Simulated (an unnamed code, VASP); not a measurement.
**ScAlSbP3 in VASP and in the unnamed code**

Contents of INCAR:

```
PREC = Accurate
ENCUT = 520
EDIFF = 1E-7
ISMEAR = 0
SIGMA = 0.1
LREAL = F
LASPH = T
NELM = 150
ALGO = Normal
ISIF = 2
LWAVE = F
LCHARG = T
ISPIN = 2
MAGMOM = 1 0 0 0 0 0
LORBIT = 11
LMAXMIX = 4
GGA = PE
LELF = T
LVHAR = T
NBANDS = 30
```

Contents of KPOINTS:

```
regular mesh
0
Gamma
  4 4 4
```

POSCAR

```
ScAlSbP3
1.0
    4.7560596798      0.0000000000      0.0000000000
    0.0000000000      4.7560596798      0.0000000000
    0.0000000000      0.0000000000      5.4941272642
Sc Al Sb P
1 1 1 3
Direct
    0.0000000000      0.0000000000      0.0000000000
    0.5000000000      0.5000000000      0.5000000000
    0.5000000000      0.5000000000      0.0000000000
    0.0000000000      0.5000000000      0.5000000000
    0.5000000000      0.0000000000      0.5000000000
    0.0000000000      0.0000000000      0.5000000000
```

Input for the unnamed code:

```yaml
crystal:
  lattice:
    - [4.7560596798, 0.0, 0.0]
    - [0.0, 4.7560596798, 0.0]
    - [0.0, 0.0, 5.4941272642]
  atoms:
    - { symbol: Sc, position: [0.0, 0.0, 0.0], spin: 1.0 }
    - { symbol: Al, position: [0.5, 0.5, 0.5] }
    - { symbol: Sb, position: [0.5, 0.5, 0.0] }
    - { symbol: P, position: [0.0, 0.5, 0.5] }
    - { symbol: P, position: [0.5, 0.0, 0.5] }
    - { symbol: P, position: [0.0, 0.0, 0.5] }
basis:
  ecutwfc: 420
kpoints:
  mp_grid: { grid: [4, 4, 4] }
hamiltonian:
  xc: pbe
scf:
  occupations: { method: gaussian, width: 0.1 }
  lower_state_search: "off"
output:
  forces: true
  stress: true
  eigenvalues: true
  populations: true
magnetization:
  spin_polarized: true
```

Alike in both runs: task single point; functional PBE; k mesh 4 × 4 × 4; occupations gaussian, width 0.1 eV; collinear spin.

```csv
,VASP,unnamed code
version,VASP 6.6.1,unnamed code
potentials or method,"VASP PAW PBE potentials, release 64 (Sc_sv, Al, Sb, P)","scalar-relativistic, plane waves, PAW"
plane-wave cutoff (eV),520,420
valence electrons in the cell,34,44
```

VASP gave:

| Property | Result |
| --- | --- |
| gap on the k mesh at the Fermi level (eV) | none |
| pressure (GPa) | -0.1 |
| traceless stress, the component that is largest in VASP (GPa) | 0.20 |
| net moment per atom (μB) | 0.00 |

Which values does the unnamed code return?

gap on the k mesh at the Fermi level (eV): none; pressure (GPa): -0.1; traceless stress, the component that is largest in VASP (GPa): 0.08; net moment per atom (μB): 0.00.

A gap of «none» marks a metal or a gap that the smearing closes. VASP's potentials hold 34 valence electrons a cell and the unnamed code's 44, so a difference there can come from the potentials and not from the codes. The unnamed code's warnings: seeded moment not kept.

Neither program's run includes spin-orbit coupling.

How long it took:

|  | VASP | unnamed code |
| --- | --- | --- |
| wall time | not given | 7.6 s |
| run on | 1 core | 1 thread |
| processor | Intel Xeon 6975P-C | Intel Xeon 6975P-C (Granite Rapids) |
| launch command | `mpirun -np 1 vasp_std > vasp.out` | `dft run input.yaml --threads 1 --pin off --max-ram 2560MiB --backend cpu --events-out ev --progress --plain --runs-dir out` |

Each run was timed once on a shared host, so it is rough. A time includes anything else that the run computed. The unnamed code was a development build. These times show the scale of the cost.
